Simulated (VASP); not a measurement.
ZrNb2C3, 6 atoms in the cell. Symmetry: P-3m1, No. 164, trigonal system. The conventional cell has a = 3.224 Å, b = 3.224 Å, c = 7.886 Å, α = 90.00°, β = 90.00°, γ = 120.00°. Zr (site symmetry -3m) has 6 C at 2.32 Å and 6 Zr at 3.22 Å and 6 Nb at 3.27 Å within 3.3 Å. Nb (site symmetry 3m) has 6 C at 2.25 to 2.27 Å within 3.0 Å. C (site symmetry 3m) has 3 Nb at 2.27 Å and 3 Zr at 2.32 Å within 3.0 Å. Within 3.0 Å of C (site symmetry -3m) lie 6 Nb at 2.25 Å. The cell was generated, and may not be a known phase.

- Program: VASP 6.6.1
- Task: relaxation of cell and atoms
- Functional: PBE
- Potentials or basis: VASP PAW PBE potentials, release 64 (Zr_sv, Nb_sv, C)
- Cutoff: 600 eV
- k mesh: 12 × 12 × 6
- Occupations: gaussian, width 0.1 eV
- Spin: no spin polarisation
- Dipole correction: no
- Further INCAR settings: ALGO = Normal; EDIFF = 1e-06; IBRION = 2; EDIFFG = -0.01; NSW = 100; ISIF = 3

Potentials or basis: VASP PAW PBE potentials, release 64 (Zr_sv, Nb_sv, C).

Launch:

```sh
$ cat potpaw_PBE.64/Zr_sv/POTCAR potpaw_PBE.64/Nb_sv/POTCAR potpaw_PBE.64/C/POTCAR > POTCAR
$ mpirun -np 1 vasp_std > vasp.out
```

Hardware: 1 thread of AMD EPYC (Zen 3), with other jobs on the host.

How long does it take, and how much memory?

Run time: 18 min on 1 thread of AMD EPYC (Zen 3), with other jobs on the host, peak memory 0.37 GiB. Counts: scf iterations 39, k points 100, ion steps 4.
